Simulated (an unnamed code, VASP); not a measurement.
## One calculation of SnO, two programs

```
Sn O
1.0
     3.93972    0.00000    0.00000
     0.00000    3.37629    0.00000
     0.00000    0.00000   22.82681
Sn O
4 4
Direct
  0.12895 0.25000 0.31382
  0.62895 0.75000 0.19714
  0.12895 0.25000 0.61449
  0.62895 0.75000 0.49781
  0.43105 0.75000 0.28463
  0.93105 0.25000 0.22632
  0.43105 0.75000 0.58530
  0.93105 0.25000 0.52700
```

Alike in both runs: task single point; functional PBE; dispersion D3(BJ); k mesh 7 × 8 × 1; occupations gaussian, width 0.05 eV; no spin polarisation.

```csv
,VASP,unnamed code
version,VASP 6.6.1,unnamed code
potentials or method,"VASP PAW PBE potentials, release 64 (Sn_d, O)","scalar-relativistic, plane waves, PAW"
plane-wave cutoff (eV),520,420
valence electrons in the cell,80,80
```

|  | VASP | unnamed code | unnamed code less VASP |
| --- | --- | --- | --- |
| gap on the k mesh at the Fermi level (eV) | 2.48 | 2.50 | +0.020 |
| least direct gap on the mesh (eV) | 2.77 | 2.79 | +0.015 |
| rms of the force components (eV/Å) | 0.059 | 0.031 | -0.0283 |

How long it took:

- unnamed code: 36 s of wall time on 2 threads of an Arm Neoverse N1, started by `dft run input.yaml --threads 2 --pin off --max-ram 6144MiB --backend cpu --events-out ev --progress --plain --runs-dir out`.

Each run was timed once on a shared host, so it is rough. A time includes anything else that the run computed. The unnamed code was a development build. These times show the scale of the cost.
